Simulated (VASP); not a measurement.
Na3SCl: elastic constants with PBEsol

Crystal: Na3SCl.

```xyz
5
Lattice="5.2532 0.0000 0.0000 0.0000 5.2532 0.0000 0.0000 0.0000 5.2532" Properties=species:S:1:pos:R:3 pbc="T T T"
Cl    0.0000    0.0000    0.0000
S     2.6266    2.6266    2.6266
Na    2.6266    2.6266    0.0000
Na    2.6266    0.0000    2.6266
Na    0.0000    2.6266    2.6266
```

```
Program                   : VASP 6.6.1
Task                      : elastic constants
Functional                : PBEsol
Potentials or basis       : VASP PAW PBE potentials, release 64 (Cl, S, Na_pv)
Cutoff                    : 600 eV
k mesh                    : 4 × 4 × 4
Occupations               : gaussian, width 0.01 eV
Spin                      : no spin polarisation
Dipole correction         : no
Ions in elastic constants : relaxed
Further INCAR settings    : ALGO = Normal; EDIFF = 1e-08; IBRION = 6; POTIM = 0.015; NSW = 1; ISIF = 3
```

```json
{"Elastic constants C11, C12, C44": "44, 3, 6 GPa", "Voigt bulk modulus": "17 GPa", "Highest phonon frequency at Γ, LO-TO splitting left out": "323 cm⁻¹", "Most unstable mode": "88i cm⁻¹"}
```

Phonon frequencies in cm⁻¹ (negative: imaginary):
```
              q point                                            frequencies
(0.000, 0.000, 0.000)  -88 -88 -88 -49 -49 -49 1 1 1 125 125 125 323 323 323
```

Elastic tensor in Voigt notation (GPa, in the Cartesian axes of the cell as first typed):
```
44  3  3  0  0  0
 3 44  3  0  0  0
 3  3 44  0  0  0
 0  0  0  6  0  0
 0  0  0  0  6  0
 0  0  0  0  0  6
```

Clamped-ion elastic tensor (GPa):
```
44  3  3  0  0  0
 3 44  3  0  0  0
 3  3 44  0  0  0
 0  0  0  6  0  0
 0  0  0  0  6  0
 0  0  0  0  0  6
```

Run time: 14 min on 1 thread of Intel(R) Xeon(R) Platinum 8559C (Emerald Rapids), with other jobs on the host, peak memory 0.38 GiB.

Pressure term: the cell is under a tension of 0.81 GPa (a pressure of −0.81 GPa), the mean of the first three numbers on the first "in kB" line of OUTCAR. VASP's IBRION = 6 tables leave the pressure out of the nine constants of the upper-left block (C11, C12, …, C33). This is a convention, and it matters only for a stressed cell: the moduli and the test of stability need the slopes of stress against strain, which include it. So 0.81 GPa was taken from those nine, and the others, such as C44, are unchanged. That makes C11 44 GPa in place of 45, and the Voigt bulk modulus 17 GPa in place of 18.

Caveat: some modes are imaginary; the PAW data sets were made with another functional, which shifts forces and pressure a little.
